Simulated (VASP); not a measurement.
# CaSe (Pm-3m) in VASP: a series of runs

CaSe is run at these levels: PBE-based global hybrid with 50 % exact exchange, PBE-based screened hybrid with 30 % exact exchange, HSE06; tasks: single point.

All numbers are computed with VASP 6.6.1; they aren't measurements. Logs are shortened: lines on timing, memory, paths and dates and some standing lists are left out, and cuts for length are marked.

### Step 1. The cell of the first run

It takes space group Pm-3m (No. 221, cubic). The conventional cell has a = 3.635 Å, b = 3.635 Å, c = 3.635 Å, α = 90.00°, β = 90.00°, γ = 90.00°. Ca (site symmetry m-3m) has 8 Se at 3.15 Å and 6 Ca at 3.63 Å within 4.1 Å. Within 4.1 Å of Se (site symmetry m-3m) lie 8 Ca at 3.15 Å and 6 Se at 3.63 Å.

### Step 2. Single point, PBE-based global hybrid with 50 % exact exchange

File POSCAR:

```
CaSe
1.0
    3.6347849122      0.0000000000      0.0000000000
    0.0000000000      3.6347849122      0.0000000000
    0.0000000000      0.0000000000      3.6347849122
Ca Se
1 1
Direct
    0.0000000000      0.0000000000      0.0000000000
    0.5000000000      0.5000000000      0.5000000000
```

File INCAR.step1:

```
SYSTEM = CaSe
ALGO     = Normal         ! electronic algorithm
EDIFF    = 1E-5           ! SCF threshold, eV
ENCUT    = 520            ! plane-wave cutoff, eV
GGA      = PE             ! functional
ISIF     = 2              ! what is computed and relaxed
ISMEAR   = 0              ! smearing method
LASPH    = .True.         ! aspherical terms in the spheres
LCHARG   = .False.        ! write CHGCAR
LREAL    = .False.        ! projectors in reciprocal space
LWAVE    = .True.         ! write WAVECAR
NBANDS   = 15             ! bands
NELM     = 60             ! most SCF steps
PREC     = Accurate       ! precision mode
SIGMA    = 0.01           ! smearing width, eV
```

File INCAR.step2:

```
SYSTEM = CaSe
AEXX     = 0.5            ! exact-exchange fraction
ALGO     = Normal         ! electronic algorithm
EDIFF    = 1E-7           ! SCF threshold, eV
ENCUT    = 520            ! plane-wave cutoff, eV
GGA      = PE             ! functional
ISIF     = 2              ! what is computed and relaxed
ISMEAR   = 0              ! smearing method
ISTART   = 1            
LASPH    = .True.         ! aspherical terms in the spheres
LCHARG   = .False.        ! write CHGCAR
LHFCALC  = .True.         ! exact exchange
LREAL    = .False.        ! projectors in reciprocal space
LWAVE    = .False.        ! write WAVECAR
NBANDS   = 15             ! bands
NELM     = 60             ! most SCF steps
PREC     = Accurate       ! precision mode
PRECFOCK = Normal       
SIGMA    = 0.01           ! smearing width, eV
```

File KPOINTS:

```
k-points
0
Gamma
  4 4 4
  0 0 0
```

Potentials or basis: VASP PAW PBE potentials, release 64 (Ca_sv, Se).

Launch:

```console
$ cat potpaw_PBE.64/Ca_sv/POTCAR potpaw_PBE.64/Se/POTCAR > POTCAR
$ cp INCAR.step1 INCAR
$ mpirun -np 1 vasp_std > vasp.out
$ cp INCAR.step2 INCAR
$ mpirun -np 1 vasp_std > vasp.out
```

OUTCAR:

```text
SYSTEM = CaSe
   AEXX = 0.5
   EDIFF = 1E-7
   ENCUT = 520
   GGA = PE
   ISIF = 2
   ISMEAR = 0
   ISTART = 1
   LASPH = .True.
   LHFCALC = .True.
   LREAL = .False.
   NELM = 60
   PREC = Accurate
   PRECFOCK = Normal

 ion  position               nearest neighbor table
   1  0.000  0.000  0.000-
   2  0.500  0.500  0.500-

  LATTYP: Found a simple cubic cell.
 ALAT       =     3.6347849122

  Lattice vectors:

 A1 = (   3.6347849122,   0.0000000000,   0.0000000000)
 A2 = (   0.0000000000,   3.6347849122,   0.0000000000)
 A3 = (   0.0000000000,   0.0000000000,   3.6347849122)

Analysis of symmetry for initial positions (statically):
=====================================================================
 Subroutine PRICEL returns:
 Original cell was already a primitive cell.

 Routine SETGRP: Setting up the symmetry group for a
 simple cubic supercell.

 Subroutine GETGRP returns: Found 48 space group operations
 (whereof 48 operations were pure point group operations)
 out of a pool of 48 trial point group operations.

The static configuration has the point symmetry O_h .

Analysis of symmetry for dynamics (positions and initial velocities):
=====================================================================
 Subroutine PRICEL returns:
 Original cell was already a primitive cell.

 Routine SETGRP: Setting up the symmetry group for a
 simple cubic supercell.

 Subroutine GETGRP returns: Found 48 space group operations
 (whereof 48 operations were pure point group operations)
 out of a pool of 48 trial point group operations.

The dynamic configuration has the point symmetry O_h .

 Subroutine INISYM returns: Found 48 space group operations
 (whereof 48 operations are pure point group operations),
 and found     1 'primitive' translations

----------------------------------------------------------------------------------------

                                     Primitive cell

  volume of cell :      48.0215

  direct lattice vectors                    reciprocal lattice vectors
     3.634784912  0.000000000  0.000000000     0.275119443  0.000000000  0.000000000
     0.000000000  3.634784912  0.000000000     0.000000000  0.275119443  0.000000000
     0.000000000  0.000000000  3.634784912     0.000000000  0.000000000  0.275119443

  length of vectors
     3.634784912  3.634784912  3.634784912     0.275119443  0.275119443  0.275119443

  position of ions in fractional coordinates (direct lattice)
     0.000000000  0.000000000  0.000000000
     0.500000000  0.500000000  0.500000000

  ion indices of the primitive-cell ions
   primitive index   ion index
                 1           1
                 2           2

----------------------------------------------------------------------------------------

 KPOINTS: k-points

Automatic generation of k-mesh.
 Grid dimensions read from file:
 generate k-points for:    4    4    4

 Generating k-lattice:

  Cartesian coordinates                     Fractional coordinates (reciprocal lattice)
     0.068779861  0.000000000  0.000000000     0.250000000  0.000000000  0.000000000
     0.000000000  0.068779861  0.000000000     0.000000000  0.250000000  0.000000000
     0.000000000  0.000000000  0.068779861     0.000000000  0.000000000  0.250000000

  Length of vectors
     0.068779861  0.068779861  0.068779861

  Shift w.r.t. Gamma in fractional coordinates (k-lattice)
     0.000000000  0.000000000  0.000000000

 Subroutine IBZKPT returns following result:
 ===========================================

 Found     10 irreducible k-points:

 Following reciprocal coordinates:
            Coordinates               Weight
  0.000000  0.000000  0.000000      1.000000
  0.250000  0.000000  0.000000      6.000000
  0.500000  0.000000  0.000000      3.000000
  0.250000  0.250000  0.000000     12.000000
  0.500000  0.250000  0.000000     12.000000
  0.500000  0.500000  0.000000      3.000000
  0.250000  0.250000  0.250000      8.000000
  0.500000  0.250000  0.250000     12.000000
  0.500000  0.500000  0.250000      6.000000
  0.500000  0.500000  0.500000      1.000000
   k-points           NKPTS =     10   k-points in BZ     NKDIM =     64   number of bands    NBANDS=     15
   number of dos      NEDOS =    301   number of ions     NIONS =      2
   total plane-waves  NPLWV =  21952
   dimension x,y,z NGX =    28 NGY =   28 NGZ =   28
   dimension x,y,z NGXF=    56 NGYF=   56 NGZF=   56
   ions per type =               1   1
   NGX,Y,Z   is equivalent  to a cutoff of  12.81, 12.81, 12.81 a.u.
   NGXF,Y,Z  is equivalent  to a cutoff of  25.61, 25.61, 25.61 a.u.
 SYSTEM =  CaSe
   PREC   = accura    normal or accurate (medium, high low for compatibility)
   ISTART =      1    job   : 0-new  1-cont  2-samecut
   ICHARG =      0    charge: 1-file 2-atom 10-const
   ISPIN  =      1    spin polarized calculation?
   LNONCOLLINEAR =      F non collinear calculations
   LSORBIT =      F    spin-orbit coupling
   LASPH  =      T    aspherical Exc in radial PAW
   ENCUT  =  520.0 eV  38.22 Ry    6.18 a.u.   6.76  6.76  6.76*2*pi/ulx,y,z
   NELM   =     60;   NELMIN=  2; NELMDL=  0     # of ELM steps
   EDIFF  = 0.1E-06   stopping-criterion for ELM
   LREAL  =      F    real-space projection
   EDIFFG = 0.1E-05   stopping-criterion for IOM
   NSW    =      0    number of steps for IOM
   IBRION =     -1    ionic relax: 0-MD 1-quasi-New 2-CG
   NFREE  =      0    steps in history (QN), initial steepest desc. (CG)
   ISIF   =      2    stress and relaxation
   ISYM   =      3    0-nonsym 1-usesym 2-fastsym
   POTIM  = 0.5000    time-step for ionic-motion
   TEBEG  =    0.0;   TEEND  =   0.0 temperature during run
   PSTRESS=    0.0 pullay stress
   NELECT =      16.0000    total number of electrons
   NUPDOWN=      -1.0000    fix difference up-down
   EMIN   =  10.00;   EMAX   =-10.00  energy-range for DOS
   EFERMI =   0.00;   METHOD = LEGACY
   ISMEAR =     0;   SIGMA  =   0.01  broadening in eV -4-tet -1-fermi 0-gaus
   EFERMI_NEDOS =   21; number of points for ismear=-14 and -15
   IALGO  =     38    algorithm
   IMIX   =      1    mixing-type and parameters
     AMIX     =   0.40;   BMIX     =  1.00
     AMIX_MAG =   1.60;   BMIX_MAG =  1.00
  volume/ion in A,a.u.               =      24.01       162.03
  Fermi-wavevector in a.u.,A,eV,Ry     =   1.134931  2.144709 17.525233  1.288068
  Thomas-Fermi vector in A             =   2.271635
   LORBIT       =      0    0 simple, 1 ext, 2 COOP (PROOUT), +10 PAW based schemes
   GGA     = PE    functional components
   LHFCALC =     T    Hartree Fock is set to
   PRECFOCK=normal    Normal, Fast or Accurate (Low or Medium for compatibility)
   ENCUT4O =  -1.0   cutoff for four orbital integrals eV
   NKREDX  =     1    reduce k-point grid by
   NKREDY  =     1    reduce k-point grid by
   NKREDZ  =     1    reduce k-point grid by
   AEXX    =    0.5000 exact exchange contribution
   HFSCREEN=    0.0000 screening length (either q_TF or 0.3 A-1)
   HFSCREENC=   0.0000 screening length for correlation (either q_TF or 0.3 A-1)
   ENCUTFOCK=  -1.0 apply spherical cutoff to Coloumb kernel
   IVDW    =     0    specifies the selected vdW correction
   LEPSILON=     F    determine dielectric tensor
   LRPA    =     F    only Hartree local field effects (RPA)
 non-spin polarized calculation
 Gauss-broadening in eV      SIGMA  =   0.01
  energy-cutoff  :      520.00
  volume of cell :       48.02
 maximum number of plane-waves:      1328
 NGX is ok and might be reduce to    28

 number of electron      16.0000007 magnetization

 Free energy of the ion-electron system (eV)
  ---------------------------------------------------
  ext. energy  EPLUGINS =         0.00000000
  ---------------------------------------------------
  free energy    TOTEN  =       -12.31373224 eV

  energy without entropy =      -12.31373224  energy(sigma->0) =      -12.31373224

 E-fermi :   2.6237     XC(G=0):  -5.5534

 val. band max:        2.5605297190   @ k =   0.5000   0.5000   0.0000
 cond. band min:       6.4330415877   @ k =   0.5000   0.5000   0.0000
 fundamental gap:      3.8725118687
 Fermi energy:         2.6237318920

 k-point     1 :       0.0000    0.0000    0.0000
  band No.  band energies     occupation
      1     -45.2778      2.00000
      2     -23.2477      2.00000
      3     -23.2477      2.00000
      4     -23.2477      2.00000
      5     -12.9965      2.00000
      6       1.4644      2.00000
      7       1.4644      2.00000
      8       1.4644      2.00000
      9       7.0736      0.00000
     10       7.0736      0.00000
     11       7.8452      0.00000
     12      11.4196      0.00000
     13      11.4196      0.00000
     14      11.4196      0.00000
     15      16.0951      0.00000

 k-point     2 :       0.2500    0.0000    0.0000
  band No.  band energies     occupation
      1     -45.2711      2.00000
      2     -23.3521      2.00000
      3     -23.2363      2.00000
      4     -23.2363      2.00000
      5     -12.5638      2.00000
      6      -1.4620      2.00000
      7       1.4364      2.00000
      8       1.4364      2.00000
      9       7.6368      0.00000
     10       8.5200      0.00000
     11      10.5534      0.00000
     12      11.6254      0.00000
     13      11.6957      0.00000
     14      11.6957      0.00000
     15      14.1079      0.00000
[... 113 lines left out ...]
      3     -23.3826      2.00000
      4     -23.2852      2.00000
      5     -11.3360      2.00000
      6      -1.7896      2.00000
      7      -1.7896      2.00000
      8      -0.0542      2.00000
      9       7.5989      0.00000
     10       9.5440      0.00000
     11       9.5440      0.00000
     12      11.9015      0.00000
     13      12.8930      0.00000
     14      13.3442      0.00000
     15      14.1104      0.00000

 k-point    10 :       0.5000    0.5000    0.5000
  band No.  band energies     occupation
      1     -45.2391      2.00000
      2     -23.3613      2.00000
      3     -23.3613      2.00000
      4     -23.3613      2.00000
      5     -10.9466      2.00000
      6      -1.8072      2.00000
      7      -1.8072      2.00000
      8      -1.8072      2.00000
      9       9.4616      0.00000
     10       9.4616      0.00000
     11       9.4616      0.00000
     12      12.9446      0.00000
     13      12.9446      0.00000
     14      13.1130      0.00000
     15      13.1130      0.00000

------------------------ aborting loop because EDIFF is reached ----------------------------------------

  FORCE on cell =-STRESS in cart. coord.  units (eV):
  Direction    XX          YY          ZZ          XY          YZ          ZX
  --------------------------------------------------------------------------------------
  -------------------------------------------------------------------------------------
  Total       -0.1188346     -0.1188346     -0.1188346      0.0000000      0.0000000     -0.0000000
  in kB       -3.9647651     -3.9647651     -3.9647651      0.0000000      0.0000000     -0.0000000
  external PRESSURE =      -3.9647651 kB  Pullay stress =       0.0000000 kB

 VOLUME and BASIS-vectors are now :
 -----------------------------------------------------------------------------
  energy-cutoff  :      520.00
  volume of cell :       48.02
      direct lattice vectors                 reciprocal lattice vectors
     3.634784912  0.000000000  0.000000000     0.275119443  0.000000000  0.000000000
     0.000000000  3.634784912  0.000000000     0.000000000  0.275119443  0.000000000
     0.000000000  0.000000000  3.634784912     0.000000000  0.000000000  0.275119443

 POSITION                                       TOTAL-FORCE (eV/Angst)
 -----------------------------------------------------------------------------------
      0.00000      0.00000      0.00000         0.000000      0.000000      0.000000
      1.81739      1.81739      1.81739         0.000000      0.000000      0.000000
 -----------------------------------------------------------------------------------
    total drift:                                0.000000      0.000000      0.000000

  FREE ENERGIE OF THE ION-ELECTRON SYSTEM (eV)
  ---------------------------------------------------
  free  energy   TOTEN  =       -12.3137322369 eV

  energy  without entropy=      -12.3137322369  energy(sigma->0) =      -12.31373224
```

Run time: 22 min. Hardware: 1 thread of Oxide Virtual Turin-like, shared host; peak memory 0.14 GiB.

Results:

```
Free energy            : -12.3137 eV
Pressure               : -0.4 GPa
Band gap on the k mesh : 3.87 eV
```

Caveat: the k points lie up to 0.43 Å⁻¹ apart; the structure was generated, so it needn't be the stable form of CaSe; the PAW data sets were made with another functional, which shifts forces and pressure a little. A k mesh can miss the band edges.

### Step 3. Single point, PBE-based screened hybrid with 30 % exact exchange

POSCAR is that of step 2.

File INCAR.step1:

```
SYSTEM = CaSe
PREC = Accurate
ENCUT = 520
EDIFF = 1E-5
ISMEAR = 0
SIGMA = 0.01
LREAL = .FALSE.
LASPH = .TRUE.
NELM = 60
ALGO = Normal
ISIF = 2
LWAVE = .TRUE.
LCHARG = .FALSE.
GGA = PE
NBANDS = 15
```

File INCAR.step2:

```
SYSTEM = CaSe
PREC = Accurate
ENCUT = 520
EDIFF = 1E-6
ISMEAR = 0
SIGMA = 0.01
LREAL = .FALSE.
LASPH = .TRUE.
NELM = 60
ALGO = Normal
ISIF = 2
LWAVE = .FALSE.
LCHARG = .FALSE.
GGA = PE
LHFCALC = .TRUE.
AEXX = 0.3
HFSCREEN = 0.2078
PRECFOCK = Normal
ISTART = 1
NBANDS = 15
```

File KPOINTS:

```
Automatic mesh
0
G
  4 4 4
  0 0 0
```

Potentials or basis: VASP PAW PBE potentials, release 64 (Ca_sv, Se).

Launch:

```console
$ cat potpaw_PBE.64/Ca_sv/POTCAR potpaw_PBE.64/Se/POTCAR > POTCAR
$ cp INCAR.step1 INCAR
$ mpirun -np 1 vasp_std > vasp.out
$ cp INCAR.step2 INCAR
$ mpirun -np 1 vasp_std > vasp.out
```

It took 20 min on 1 thread of Oxide Virtual Turin-like, shared host; peak memory 0.24 GiB.

The run converged. Its results:

| Quantity | Value |
| --- | --- |
| Free energy | -10.1393 eV |
| Pressure | 0.3 GPa |
| Band gap on the k mesh | 1.71 eV |

Levels at points of the mesh, in eV from the valence-band top:
| k point | band 6 | band 7 | band 8 | band 9 | band 10 | band 11 |
| --- | --- | --- | --- | --- | --- | --- |
| (0.00, 0.00, 0.00) | -1.00 | -1.00 | -1.00 | 2.22 | 2.22 | 3.09 |
| (0.50, 0.00, 0.00) | -5.47 | -1.10 | -1.10 | 3.42 | 5.69 | 6.43 |
| (0.50, 0.50, 0.00) | -4.00 | -4.00 | 0.00 | 1.71 | 4.32 | 4.60 |
| (0.50, 0.50, 0.50) | -4.08 | -4.08 | -4.08 | 4.75 | 4.75 | 4.75 |

Caveat: the k points lie up to 0.43 Å⁻¹ apart; the structure was generated, so it needn't be the stable form of CaSe; the PAW data sets were made with another functional, which shifts forces and pressure a little. A k mesh can miss the band edges.

(Part 1 of 2 ends here.)
